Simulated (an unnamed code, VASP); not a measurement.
**One calculation of KF, two programs**

```
K F
1.0
    -0.00012    2.65957    2.66040
     2.66059    0.00009    2.66019
     2.65895    2.65771    0.00173
K F
1 1
Direct
  0.02539 0.00572 0.00224
  0.52550 0.50588 0.50182
```

Alike in both runs: functional r2SCAN; k mesh 7 × 7 × 7; occupations fermi-dirac, width 0.02 eV; no spin polarisation.

The unnamed code relaxed the structure, and its values are those at the end. VASP's run is a single point on that final structure, the one shown.

|  | VASP | unnamed code |
| --- | --- | --- |
| version | VASP 6.6.1 | unnamed code |
| potentials or method | VASP PAW PBE potentials, release 64 (K_sv, F) | PAW with the unnamed code's default frozen-core files, scalar-relativistic |
| plane-wave cutoff (eV) | 520 | 500 |
| valence electrons in the cell | 16 | 16 |

|  | VASP | unnamed code | unnamed code less VASP |
| --- | --- | --- | --- |
| pressure (GPa) | 0.0 | 0.0 | +0.02 |

VASP's potentials were made for PBE, not for r2SCAN.

How long it took:

|  | unnamed code | VASP |
| --- | --- | --- |
| wall time | 66 s | not given |
| run on | 1 thread | 1 core |
| processor | not recorded | virtual AMD Turin |
| launch command | `dft run input.yaml --threads 1 --pin off --max-ram 2048MiB --backend cpu --events-out ev --progress --plain --runs-dir out` | `mpirun -np 1 vasp_std > vasp.out` |

Each run was timed once on a host shared with other jobs, which can slow it. The unnamed code's time covers its whole relaxation, of 4 steps. The unnamed code was a development build.
